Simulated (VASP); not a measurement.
# Bi2Se3 in VASP: single point with PBE+D3(BJ)

Aim: the single point of Bi2Se3 with PBE+D3(BJ).

Everything below comes from runs of VASP 6.6.1. Logs are shortened: lines on timing, memory, paths and dates and some standing lists are left out, and cuts for length are marked.

### 1 The cell of the first run

The cell holds a slab with vacuum, 5 atoms: a = 4.243 Å, b = 4.243 Å, c = 28.680 Å, α = 90.00°, β = 90.00°, γ = 120.00°.

### 2 Single point, PBE+D3(BJ)

The input, INCAR:

```
SYSTEM = Bi2Se3
PREC     = Accurate       ! precision mode
ENCUT    = 400            ! plane-wave cutoff, eV
EDIFF    = 1E-6           ! SCF threshold, eV
ISMEAR   = 0              ! smearing method
SIGMA    = 0.04           ! smearing width, eV
LREAL    = .False.        ! projectors in reciprocal space
LASPH    = .True.         ! aspherical terms in the spheres
NELM     = 120            ! most SCF steps
ALGO     = Normal         ! electronic algorithm
ISIF     = 2              ! what is computed and relaxed
LWAVE    = .False.        ! write WAVECAR
LCHARG   = .True.         ! write CHGCAR
LDIPOL   = .True.       
IDIPOL   = 3            
DIPOL    = 0.5 0.5 0.613
GGA      = PE             ! functional
IVDW     = 12             ! dispersion correction
LELF     = .True.         ! ELF
LVHAR    = .True.       
LVACPOTAV= .True.       
NBANDS   = 32             ! bands
GGA_COMPAT= .False.      
NELMDL   = -8
```

The input, KPOINTS:

```
regular mesh
0
Gamma
  12 12 1
  0 0 0
```

The input, POSCAR:

```
Bi2Se3
1.0
    4.2433255413      0.0000000000      0.0000000000
   -2.1216627707      3.6748277153      0.0000000000
    0.0000000000      0.0000000000     28.6800000000
Se Bi
3 2
Direct
    0.0000000000      0.0000000000      0.4942749195
    0.3333333333      0.6666666667      0.6129103231
    0.6666666667      0.3333333333      0.7317313052
    0.6666666667      0.3333333333      0.5471171876
    0.0000000000      0.0000000000      0.6787864429
```

Potentials or basis: VASP PAW PBE potentials, release 64 (Se, Bi_d).

Started as:

```sh
$ cat potpaw_PBE.64/Se/POTCAR potpaw_PBE.64/Bi_d/POTCAR > POTCAR
$ mpirun -np 1 vasp_std > vasp.out
```

OUTCAR:

```text
SYSTEM = Bi2Se3
   PREC = Accurate
   ENCUT = 400
   EDIFF = 1E-6
   ISMEAR = 0
   LREAL = .False.
   LASPH = .True.
   NELM = 120
   ISIF = 2
   GGA = PE
   IVDW = 12
   NELMDL = -8
 IVDW          = 12

 ion  position               nearest neighbor table
   1  0.000  0.000  0.494-   4 2.88   4 2.88   4 2.88
   2  0.333  0.667  0.613-   4 3.09   4 3.09   4 3.09   5 3.09   5 3.09   5 3.09
   3  0.667  0.333  0.732-   5 2.88   5 2.88   5 2.88
   4  0.667  0.333  0.547-   1 2.88   1 2.88   1 2.88   2 3.09   2 3.09   2 3.09
   5  0.000  0.000  0.679-   3 2.88   3 2.88   3 2.88   2 3.09   2 3.09   2 3.09

  LATTYP: Found a hexagonal cell.
 ALAT       =     4.2433255413
 C/A-ratio  =     6.7588498033

  Lattice vectors:

 A1 = (   4.2433255413,   0.0000000000,   0.0000000000)
 A2 = (  -2.1216627707,   3.6748277153,   0.0000000000)
 A3 = (   0.0000000000,   0.0000000000,  28.6800000000)

Analysis of symmetry for initial positions (statically):
=====================================================================
 Subroutine PRICEL returns:
 Original cell was already a primitive cell.

 Routine SETGRP: Setting up the symmetry group for a
 hexagonal supercell.

 Subroutine GETGRP returns: Found  6 space group operations
 (whereof  6 operations were pure point group operations)
 out of a pool of 24 trial point group operations.

The static configuration has the point symmetry C_3v.

Analysis of symmetry for dynamics (positions and initial velocities):
=====================================================================
 Subroutine PRICEL returns:
 Original cell was already a primitive cell.

 Routine SETGRP: Setting up the symmetry group for a
 hexagonal supercell.

 Subroutine GETGRP returns: Found  6 space group operations
 (whereof  6 operations were pure point group operations)
 out of a pool of 24 trial point group operations.

The dynamic configuration has the point symmetry C_3v.

 Subroutine INISYM returns: Found  6 space group operations
 (whereof  6 operations are pure point group operations),
 and found     1 'primitive' translations

----------------------------------------------------------------------------------------

                                     Primitive cell

  volume of cell :     447.2213

  direct lattice vectors                    reciprocal lattice vectors
     4.243325541  0.000000000  0.000000000     0.235664219  0.136060800  0.000000000
    -2.121662771  3.674827715  0.000000000     0.000000000  0.272121601  0.000000000
     0.000000000  0.000000000 28.680000000     0.000000000  0.000000000  0.034867503
[... 92 lines left out ...]
   POTIM  = 0.5000    time-step for ionic-motion
   TEBEG  =    0.0;   TEEND  =   0.0 temperature during run
   PSTRESS=    0.0 pullay stress
   NELECT =      48.0000    total number of electrons
   NUPDOWN=      -1.0000    fix difference up-down
   EMIN   =  10.00;   EMAX   =-10.00  energy-range for DOS
   EFERMI =   0.00;   METHOD = LEGACY
   ISMEAR =     0;   SIGMA  =   0.04  broadening in eV -4-tet -1-fermi 0-gaus
   EFERMI_NEDOS =   21; number of points for ismear=-14 and -15
   IALGO  =     38    algorithm
   IMIX   =      4    mixing-type and parameters
     AMIX     =   0.40;   BMIX     =  1.00
     AMIX_MAG =   1.60;   BMIX_MAG =  1.00
  volume/ion in A,a.u.               =      89.44       603.60
  Fermi-wavevector in a.u.,A,eV,Ry     =   0.778003  1.470212  8.235445  0.605288
  Thomas-Fermi vector in A             =   1.880808
   LORBIT       =      0    0 simple, 1 ext, 2 COOP (PROOUT), +10 PAW based schemes
   GGA     = PE    functional components
   LHFCALC =     F    Hartree Fock is set to
   AEXX    =    0.0000 exact exchange contribution
   IVDW    =    12    specifies the selected vdW correction
   LEPSILON=     F    determine dielectric tensor
   LRPA    =     F    only Hartree local field effects (RPA)
 non-spin polarized calculation
 Gauss-broadening in eV      SIGMA  =   0.04
  energy-cutoff  :      400.00
  volume of cell :      447.22
 maximum number of plane-waves:      8151
 NGX is ok and might be reduce to    28
   NGX = 13   NGY = 13   NGZ = 93

 dipolmoment           0.000000      0.000000      0.000764 electrons x Angstroem

 number of electron      47.9999996 magnetization

 dipolmoment           0.000000      0.000000     -0.000061 electrons x Angstroem

 Free energy of the ion-electron system (eV)
  ---------------------------------------------------
  ext. energy  EPLUGINS =         0.00000000
  ---------------------------------------------------
  free energy    TOTEN  =       -20.19961184 eV

  energy without entropy =      -20.19961184  energy(sigma->0) =      -20.19961184

 E-fermi :  -2.5097     XC(G=0):  -3.4573

 val. band max:       -2.7667285084   @ k =   0.1667   0.0833   0.0000
 cond. band min:      -2.0957565720   @ k =   0.0000   0.0000   0.0000
 fundamental gap:      0.6709719364
 Fermi energy:        -2.5097282627

 k-point     1 :       0.0000    0.0000    0.0000
  band No.  band energies     occupation
      1     -25.2963      2.00000
      2     -25.2938      2.00000
      3     -25.2925      2.00000
      4     -25.2925      2.00000
      5     -25.2897      2.00000
      6     -25.2897      2.00000
[... 654 lines left out ...]
     31       4.3384      0.00000
     32       4.3410      0.00000

------------------------ aborting loop because EDIFF is reached ----------------------------------------

 Edisp (eV)   -1.53202

 E8    (eV) :    -0.7227

  FORCE on cell =-STRESS in cart. coord.  units (eV):
  Direction    XX          YY          ZZ          XY          YZ          ZX
  --------------------------------------------------------------------------------------
  -------------------------------------------------------------------------------------
  Total      -2.12418    -2.12418     0.03833     0.00000     0.00000     0.00000
  in kB      -7.60991    -7.60991     0.13732     0.00000     0.00000     0.00000
  external pressure =       -5.03 kB  Pullay stress =        0.00 kB

 VOLUME and BASIS-vectors are now :
 -----------------------------------------------------------------------------
  energy-cutoff  :      400.00
  volume of cell :      447.22
      direct lattice vectors                 reciprocal lattice vectors
     4.243325541  0.000000000  0.000000000     0.235664219  0.136060800  0.000000000
    -2.121662771  3.674827715  0.000000000     0.000000000  0.272121601  0.000000000
     0.000000000  0.000000000 28.680000000     0.000000000  0.000000000  0.034867503

 POSITION                                       TOTAL-FORCE (eV/Angst)
 -----------------------------------------------------------------------------------
      0.00000      0.00000     14.17580        -0.000000      0.000000     -0.030760
     -0.00000      2.44989     17.57827        -0.000000      0.000000      0.008872
      2.12166      1.22494     20.98605        -0.000000      0.000000      0.013126
      2.12166      1.22494     15.69132         0.000000     -0.000000      0.014246
      0.00000      0.00000     19.46760        -0.000000      0.000000     -0.005484
 -----------------------------------------------------------------------------------
    total drift:                               -0.000001      0.000000      0.000221

  FREE ENERGIE OF THE ION-ELECTRON SYSTEM (eV)
  ---------------------------------------------------
  free  energy   TOTEN  =       -21.7316349017 eV

  energy  without entropy=      -21.7316349017  energy(sigma->0) =      -21.73163490

 vacuum level on the upper side and lower side of the slab         3.296         3.297
```

OSZICAR:

```text
N       E                     dE             d eps       ncg     rms          rms(c)
DAV:   1     0.352828612760E+03    0.35283E+03   -0.18444E+04  1576   0.977E+02
DAV:   2     0.180858807186E+02   -0.33474E+03   -0.32629E+03  1544   0.267E+02
DAV:   3    -0.196911162349E+02   -0.37777E+02   -0.37108E+02  1544   0.105E+02
[... 17 lines left out ...]
DAV:  21    -0.201995980316E+02   -0.15817E-04   -0.10635E-06  1056   0.316E-03    0.602E-04
DAV:  22    -0.201996049742E+02   -0.69426E-05   -0.34016E-07  1032   0.192E-03    0.280E-04
DAV:  23    -0.201996091723E+02   -0.41981E-05   -0.25993E-07  1016   0.122E-03    0.194E-04
DAV:  24    -0.201996110588E+02   -0.18865E-05   -0.81240E-08   992   0.109E-03    0.118E-04
DAV:  25    -0.201996118404E+02   -0.78158E-06   -0.26515E-08   984   0.647E-04
   1 F= -.21731635E+02 E0= -.21731635E+02  d E =-.222088E-20
```

It took 5 min on 1 thread of Intel Xeon 8481C, shared host; peak memory 0.49 GiB.

What came out:

```
Free energy                : -21.7316 eV
Largest force              : 0.031 eV/Å
Band gap on the k mesh     : 0.67 eV (least direct gap 1.14 eV)
Dispersion energy per atom : -0.306 eV
```

Forces in eV/Å, atoms in the order of the input:
```
Se   0.000  0.000 -0.031
Se   0.000  0.000  0.009
Se   0.000  0.000  0.013
Bi   0.000  0.000  0.014
Bi   0.000  0.000 -0.005
```

Caveat: spin-orbit coupling is left out, which moves the levels of the heavy elements.
